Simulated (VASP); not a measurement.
Wanted: the native input for a VASP 6.6.1 run.

| Quantity | Value |
| --- | --- |
| Task | single point |
| Functional | PBE |
| Potentials or basis | VASP PAW PBE potentials, release 64 (Al, O) |
| Cutoff | 520 eV |
| k mesh | 3 × 3 × 3 |
| Occupations | gaussian, width 0.15 eV |
| Spin | no spin polarisation |
| Dipole correction | no |
| Further INCAR settings | LREAL = Auto; ALGO = Normal; EDIFF = 1e-07; NBANDS = 73 |

The structure of Al32O (a cell with a defect) lies in POSCAR:

```
Al32O
1.0
    8.1000000000      0.0000000000      0.0000000000
    0.0000000000      8.1000000000      0.0000000000
    0.0000000000      0.0000000000      8.1000000000
Al O
32 1
Direct
    0.4993836909      0.0064911757     -0.0034620496
    0.7432832701      0.2503830749     -0.0034563073
    0.7433042723      0.0064592802      0.2460164233
   -0.0045306582      0.0063824861     -0.0046026918
    0.2472579215      0.2505267979     -0.0045606875
    0.4992585486      0.5025597120     -0.0045635954
    0.7434227257      0.7542891432     -0.0046050979
    0.2472118320      0.0063944304      0.2471521818
    0.4993808871      0.2504350137      0.2460480575
    0.7434046122      0.5025684709      0.2471873501
    0.4976649899      0.0047783708      0.4975742017
    0.7450316729      0.2521021391      0.4975976620
    0.7450505687      0.0047041861      0.7449621643
   -0.0139669652      0.4930202186     -0.0139950345
    0.2566618351      0.7637772743     -0.0140312929
   -0.0045048406      0.2505254665      0.2472020966
    0.2566265787      0.4931867389      0.2566080324
    0.4992406690      0.7543234365      0.2471701893
   -0.0033883202      0.0064601173      0.4993049870
    0.2461083334      0.2504209033      0.4993354269
    0.4993938004      0.5037030059      0.4993309598
    0.7433297984      0.7531628308      0.4993100905
    0.2461187117      0.0064504943      0.7432346687
    0.4976665664      0.2521193800      0.7449934269
    0.7433540436      0.5036500664      0.7432781181
   -0.0139892713      0.7637714392      0.2565615508
   -0.0045000851      0.5025579157      0.4991880808
    0.2472397704      0.7543187102      0.4991806227
   -0.0033809791      0.2503805700      0.7432428712
    0.2472342888      0.5025708830      0.7433638666
    0.4993964880      0.7531666810      0.7432486610
   -0.0045240515      0.7542761903      0.7433447101
    0.1213083955      0.6284631968      0.1212397565
```

The input as run:

INCAR

```
PREC = Accurate
ENCUT = 520
EDIFF = 1E-7
ISMEAR = 0
SIGMA = 0.15
LREAL = Auto
LASPH = True
NELM = 80
ALGO = Normal
ISIF = 2
LWAVE = False
LCHARG = False
GGA = PE
NBANDS = 73
```

KPOINTS

```
Automatic mesh
0
Gamma
  3 3 3
```

Potentials or basis: VASP PAW PBE potentials, release 64 (Al, O).

Launch:

```bash
$ cat potpaw_PBE.64/Al/POTCAR potpaw_PBE.64/O/POTCAR > POTCAR
$ mpirun -np 1 vasp_std > vasp.out
```

It gave:

```yaml
Pressure: 0.8 GPa
Largest_force: 0.010 eV/Å
Band_gap_on_the_k_mesh: zero (bands 51 and 52 overlap by 0.32 eV)
```

Wall time 70 min on 1 thread of Intel Xeon 8259CL (shared host), peak memory 0.66 GiB.
